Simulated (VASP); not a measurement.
# SiO2 (Imma) in VASP: a series of runs

The runs below take SiO2 through single point, with LDA, PBEsol, PBE.

All numbers are computed with VASP 6.6.1; they aren't measurements. Logs are shortened: lines on timing, memory, paths and dates and some standing lists are left out, and cuts for length are marked.

## (1) The cell of the first run

Symmetry: Imma, No. 74, orthorhombic system. The conventional cell has a = 5.231 Å, b = 9.450 Å, c = 8.885 Å, α = 90.00°, β = 90.00°, γ = 90.00°. Within 2.1 Å of Si (site symmetry m) lie 4 O at 1.59 to 1.61 Å. O (site symmetry 2/m) has 2 Si at 1.59 Å within 2.1 Å. O (site symmetry 2) has 2 Si at 1.60 Å within 2.1 Å. Within 2.1 Å of O (site symmetry mm2) lie 2 Si at 1.61 Å.

## (2) Single point, LDA

File INCAR:

```
SYSTEM = SiO2
ALGO = Normal ; EDIFF = 1E-6
ENCUT = 520 ; ISIF = 2
ISMEAR = -1 ; LASPH = .TRUE.
LCHARG = .FALSE. ; LREAL = .FALSE.
LWAVE = .FALSE. ; NBANDS = 44
NELM = 60 ; PREC = Accurate
SIGMA = 0.05
```

File KPOINTS:

```
k-points
0
G
  5 5 5
  0 0 0
```

File POSCAR:

```
SiO2
1.0
   -2.6157003254      4.7248967356      4.4426696545
    2.6157003254     -4.7248967356      4.4426696545
    2.6157003254      4.7248967356     -4.4426696545
Si O
4 8
Direct
    0.2609225610      0.8437175428      0.4172050182
    0.0734874753      0.1562824572      0.9172050182
    0.7390774390      0.1562824572      0.5827949818
    0.9265125247      0.8437175428      0.0827949818
    0.5000000000      0.0000000000      0.5000000000
    0.0000000000      0.0000000000      0.0000000000
    0.7889191896      0.0000000000      0.2889191896
    0.2110808104      0.5000000000      0.2110808104
    0.2110808104      0.0000000000      0.7110808104
    0.7889191896      0.5000000000      0.7889191896
    0.8737185795      0.1237185795      0.7500000000
    0.1262814205      0.8762814205      0.2500000000
```

Potentials or basis: VASP PAW LDA potentials, release 64 (Si, O).

The run is started by

```
$ cat potpaw_LDA.64/Si/POTCAR potpaw_LDA.64/O/POTCAR > POTCAR
$ mpirun -np 1 vasp_std > vasp.out
```

OUTCAR:

```text
SYSTEM = SiO2
   EDIFF = 1E-6
   ENCUT = 520
   ISIF = 2
   ISMEAR = -1
   LASPH = .TRUE.
   LREAL = .FALSE.
   NELM = 60
   PREC = Accurate

 ion  position               nearest neighbor table
   1  0.261  0.844  0.417-   5 1.59   8 1.60   9 1.60  12 1.61   2 3.10   2 3.10
   2  0.073  0.156  0.917-   6 1.59   8 1.60   9 1.60  11 1.61   1 3.10   1 3.10
   3  0.739  0.156  0.583-   5 1.59   7 1.60  10 1.60  11 1.61   4 3.10   4 3.10
   4  0.927  0.844  0.083-   6 1.59  10 1.60   7 1.60  12 1.61   3 3.10   3 3.10
   5  0.500  0.000  0.500-   1 1.59   3 1.59
   6  0.000  0.000  0.000-   2 1.59   4 1.59
   7  0.789  0.000  0.289-   3 1.60   4 1.60
   8  0.211  0.500  0.211-   1 1.60   2 1.60
   9  0.211  0.000  0.711-   1 1.60   2 1.60
  10  0.789  0.500  0.789-   3 1.60   4 1.60
  11  0.874  0.124  0.750-   2 1.61   3 1.61
  12  0.126  0.876  0.250-   4 1.61   1 1.61

  LATTYP: Found a body centered orthorhombic cell.
 ALAT       =     5.2314006508
 B/A-ratio  =     1.6984627831
 C/A-ratio  =     1.8063601131

  Lattice vectors:

 A1 = (   2.6157003254,  -4.7248967356,  -4.4426696545)
 A2 = (  -2.6157003254,  -4.7248967356,   4.4426696545)
 A3 = (  -2.6157003254,   4.7248967356,  -4.4426696545)

Analysis of symmetry for initial positions (statically):
=====================================================================
 Subroutine PRICEL returns:
 Original cell was already a primitive cell.

 Routine SETGRP: Setting up the symmetry group for a
 body centered orthorhombic supercell.

 Subroutine GETGRP returns: Found  8 space group operations
 (whereof  4 operations were pure point group operations)
 out of a pool of  8 trial point group operations.

The static configuration has the point symmetry C_2h.
 The point group associated with its full space group is D_2h.

Analysis of symmetry for dynamics (positions and initial velocities):
=====================================================================
 Subroutine PRICEL returns:
 Original cell was already a primitive cell.

 Routine SETGRP: Setting up the symmetry group for a
 body centered orthorhombic supercell.

 Subroutine GETGRP returns: Found  8 space group operations
 (whereof  4 operations were pure point group operations)
 out of a pool of  8 trial point group operations.

The dynamic configuration has the point symmetry C_2h.
 The point group associated with its full space group is D_2h.

 Subroutine INISYM returns: Found  8 space group operations
 (whereof  4 operations are pure point group operations),
 and found     1 'primitive' translations

----------------------------------------------------------------------------------------

                                     Primitive cell

  volume of cell :     219.6263

  direct lattice vectors                    reciprocal lattice vectors
    -2.615700325  4.724896736  4.442669655     0.000000000  0.105822419  0.112544942
     2.615700325 -4.724896736  4.442669655     0.191153396  0.000000000  0.112544942
     2.615700325  4.724896736 -4.442669655     0.191153396  0.105822419  0.000000000

  length of vectors
     6.993128843  6.993128843  6.993128843     0.154482194  0.221824221  0.218490286

  position of ions in fractional coordinates (direct lattice)
     0.260922561  0.843717543  0.417205018
     0.073487475  0.156282457  0.917205018
     0.739077439  0.156282457  0.582794982
     0.926512525  0.843717543  0.082794982
     0.500000000  0.000000000  0.500000000
     0.000000000  0.000000000  0.000000000
     0.788919190  0.000000000  0.288919190
     0.211080810  0.500000000  0.211080810
     0.211080810  0.000000000  0.711080810
     0.788919190  0.500000000  0.788919190
     0.873718580  0.123718580  0.750000000
     0.126281420  0.876281420  0.250000000

  ion indices of the primitive-cell ions
   primitive index   ion index
                 1           1
                 2           2
                 3           3
                 4           4
                 5           5
                 6           6
                 7           7
                 8           8
                 9           9
                10          10
                11          11
                12          12

----------------------------------------------------------------------------------------

 KPOINTS: k-points

Automatic generation of k-mesh.
 Grid dimensions read from file:
 generate k-points for:    5    5    5

 Generating k-lattice:

  Cartesian coordinates                     Fractional coordinates (reciprocal lattice)
     0.000000000  0.021164484  0.022508988     0.200000000  0.000000000  0.000000000
     0.038230679  0.000000000  0.022508988     0.000000000  0.200000000 -0.000000000
     0.038230679  0.021164484  0.000000000     0.000000000 -0.000000000  0.200000000

  Length of vectors
     0.030896439  0.044364844  0.043698057

  Shift w.r.t. Gamma in fractional coordinates (k-lattice)
     0.000000000  0.000000000  0.000000000

 Subroutine IBZKPT returns following result:
 ===========================================

 Found     27 irreducible k-points:

 Following reciprocal coordinates:
            Coordinates               Weight
  0.000000  0.000000  0.000000      1.000000
  0.200000  0.000000 -0.000000      4.000000
  0.400000  0.000000 -0.000000      4.000000
  0.000000  0.200000  0.000000      4.000000
  0.200000  0.200000  0.000000      8.000000
  0.400000  0.200000 -0.000000      8.000000
[... 16 lines left out ...]
 -0.400000 -0.200000  0.200000      4.000000
 -0.200000 -0.200000  0.200000      2.000000
 [... further k-points ...]
   k-points           NKPTS =     27   k-points in BZ     NKDIM =     27   number of bands    NBANDS=     44
   number of dos      NEDOS =    301   number of ions     NIONS =     12
   total plane-waves  NPLWV = 157464
   dimension x,y,z NGX =    54 NGY =   54 NGZ =   54
   dimension x,y,z NGXF=   108 NGYF=  108 NGZF=  108
   ions per type =               4   8
   NGX,Y,Z   is equivalent  to a cutoff of  12.84, 12.84, 12.84 a.u.
   NGXF,Y,Z  is equivalent  to a cutoff of  25.67, 25.67, 25.67 a.u.
 SYSTEM =  SiO2
   PREC   = accura    normal or accurate (medium, high low for compatibility)
   ISTART =      0    job   : 0-new  1-cont  2-samecut
   ICHARG =      2    charge: 1-file 2-atom 10-const
   ISPIN  =      1    spin polarized calculation?
   LNONCOLLINEAR =      F non collinear calculations
   LSORBIT =      F    spin-orbit coupling
   LASPH  =      T    aspherical Exc in radial PAW
   ENCUT  =  520.0 eV  38.22 Ry    6.18 a.u.  13.00 13.00 13.00*2*pi/ulx,y,z
   NELM   =     60;   NELMIN=  2; NELMDL= -5     # of ELM steps
   EDIFF  = 0.1E-05   stopping-criterion for ELM
   LREAL  =      F    real-space projection
   EDIFFG = 0.1E-04   stopping-criterion for IOM
   NSW    =      0    number of steps for IOM
   IBRION =     -1    ionic relax: 0-MD 1-quasi-New 2-CG
   NFREE  =      0    steps in history (QN), initial steepest desc. (CG)
   ISIF   =      2    stress and relaxation
   ISYM   =      2    0-nonsym 1-usesym 2-fastsym
   POTIM  = 0.5000    time-step for ionic-motion
   TEBEG  =    0.0;   TEEND  =   0.0 temperature during run
   PSTRESS=    0.0 pullay stress
   NELECT =      64.0000    total number of electrons
   NUPDOWN=      -1.0000    fix difference up-down
   EMIN   =  10.00;   EMAX   =-10.00  energy-range for DOS
   EFERMI =   0.00;   METHOD = LEGACY
   ISMEAR =    -1;   SIGMA  =   0.05  broadening in eV -4-tet -1-fermi 0-gaus
   EFERMI_NEDOS =   21; number of points for ismear=-14 and -15
   IALGO  =     38    algorithm
   IMIX   =      4    mixing-type and parameters
     AMIX     =   0.40;   BMIX     =  1.00
     AMIX_MAG =   1.60;   BMIX_MAG =  1.00
  volume/ion in A,a.u.               =      18.30       123.51
  Fermi-wavevector in a.u.,A,eV,Ry     =   1.085359  2.051031 16.027717  1.178004
  Thomas-Fermi vector in A             =   2.221471
   LORBIT       =      0    0 simple, 1 ext, 2 COOP (PROOUT), +10 PAW based schemes
   GGA     = CA    functional components
   LHFCALC =     F    Hartree Fock is set to
   AEXX    =    0.0000 exact exchange contribution
   IVDW    =     0    specifies the selected vdW correction
   LEPSILON=     F    determine dielectric tensor
   LRPA    =     F    only Hartree local field effects (RPA)
 non-spin polarized calculation
  energy-cutoff  :      520.00
  volume of cell :      219.63
 maximum number of plane-waves:      5944
 NGX is ok and might be reduce to    54

 number of electron      64.0000006 magnetization

 Free energy of the ion-electron system (eV)
  ---------------------------------------------------
  ext. energy  EPLUGINS =         0.00000000
  ---------------------------------------------------
  free energy    TOTEN  =      -103.61030419 eV

  energy without entropy =     -103.61030419  energy(sigma->0) =     -103.61030419

 E-fermi :  -0.5267     XC(G=0):  -7.4630

 val. band max:       -1.6538453065   @ k =   0.0000   0.0000   0.0000
 cond. band min:       3.7635671709   @ k =   0.0000   0.0000   0.0000
 fundamental gap:      5.4174124773
 Fermi energy:        -0.5266989501

 k-point     1 :       0.0000    0.0000    0.0000
  band No.  band energies     occupation
      1     -20.9933      2.00000
      2     -20.0482      2.00000
      3     -19.5238      2.00000
      4     -19.4875      2.00000
      5     -18.9057      2.00000
      6     -18.8528      2.00000
[... 36 lines left out ...]
     43       8.5694      0.00000
     44       8.9457      0.00000
[... 1040 lines left out ...]
      4     -19.2150      2.00000
      5     -18.8881      2.00000
      6     -18.8571      2.00000
[... 36 lines left out ...]
     43       8.8518      0.00000
     44       9.3314      0.00000

 [... further k-points ...]

------------------------ aborting loop because EDIFF is reached ----------------------------------------

  FORCE on cell =-STRESS in cart. coord.  units (eV):
  Direction    XX          YY          ZZ          XY          YZ          ZX
  --------------------------------------------------------------------------------------
  -------------------------------------------------------------------------------------
  Total        0.5266512      0.3633760      0.4028441      0.0000000      0.0000000      0.0000000
  in kB        3.8419287      2.6508340      2.9387544      0.0000000      0.0000000      0.0000000
  external PRESSURE =       3.1438390 kB  Pullay stress =       0.0000000 kB

 VOLUME and BASIS-vectors are now :
 -----------------------------------------------------------------------------
  energy-cutoff  :      520.00
  volume of cell :      219.63
      direct lattice vectors                 reciprocal lattice vectors
    -2.615700325  4.724896736  4.442669655     0.000000000  0.105822419  0.112544942
     2.615700325 -4.724896736  4.442669655     0.191153396  0.000000000  0.112544942
     2.615700325  4.724896736 -4.442669655     0.191153396  0.105822419  0.000000000

 POSITION                                       TOTAL-FORCE (eV/Angst)
 -----------------------------------------------------------------------------------
      2.61570     -0.78240      3.05405         0.000000      0.050642      0.037920
      2.61570      3.94250     -3.05405         0.000000      0.050642     -0.037920
      0.00000      5.50729      1.38862        -0.000000     -0.050642     -0.037920
     -0.00000      0.78240      7.49672        -0.000000     -0.050642      0.037920
      0.00000      4.72490      0.00000         0.000000     -0.000000      0.000000
      0.00000      0.00000      0.00000         0.000000     -0.000000      0.000000
     -1.30785      5.09268      2.22133         0.000000      0.001022      0.000000
      1.30785     -0.36778      2.22133         0.000000     -0.001022      0.000000
      1.30785      4.35712     -2.22133         0.000000     -0.001022      0.000000
      1.30785      5.09268      2.22133         0.000000      0.001022      0.000000
      0.00000      7.08735      1.09928         0.000000     -0.000000      0.005469
      2.61570     -2.36245      3.34339         0.000000     -0.000000     -0.005469
 -----------------------------------------------------------------------------------
    total drift:                               -0.000001      0.000001      0.000000

  FREE ENERGIE OF THE ION-ELECTRON SYSTEM (eV)
  ---------------------------------------------------
  free  energy   TOTEN  =      -103.6103041937 eV

  energy  without entropy=     -103.6103041937  energy(sigma->0) =     -103.61030419
```

Run time: 4.1 min. Hardware: 1 thread of Intel Xeon 6975P-C (Granite Rapids), shared host; peak memory 0.4 GiB.

What came out:

```yaml
Free_energy: -103.6103 eV
Pressure: 0.3 GPa
Largest_force: 0.063 eV/Å
Band_gap_on_the_k_mesh: 5.42 eV
```

Forces on the atoms (eV/Å):
```
Si   0.000  0.051  0.038
Si   0.000  0.051 -0.038
Si   0.000 -0.051 -0.038
Si   0.000 -0.051  0.038
O    0.000  0.000  0.000
O    0.000  0.000  0.000
O    0.000  0.001  0.000
O    0.000 -0.001  0.000
O    0.000 -0.001  0.000
O    0.000  0.001  0.000
O    0.000  0.000  0.005
O    0.000  0.000 -0.005
```

Levels at points of the mesh, in eV from the valence-band top:
```
           k point  band 29  band 30  band 31  band 32  band 33  band 34  band 35  band 36
(0.00, 0.00, 0.00)    -1.04    -0.75    -0.46     0.00     5.42     8.35     8.69     8.86
```

A k mesh can miss the band edges.

(Continued in part 2 of 3.)
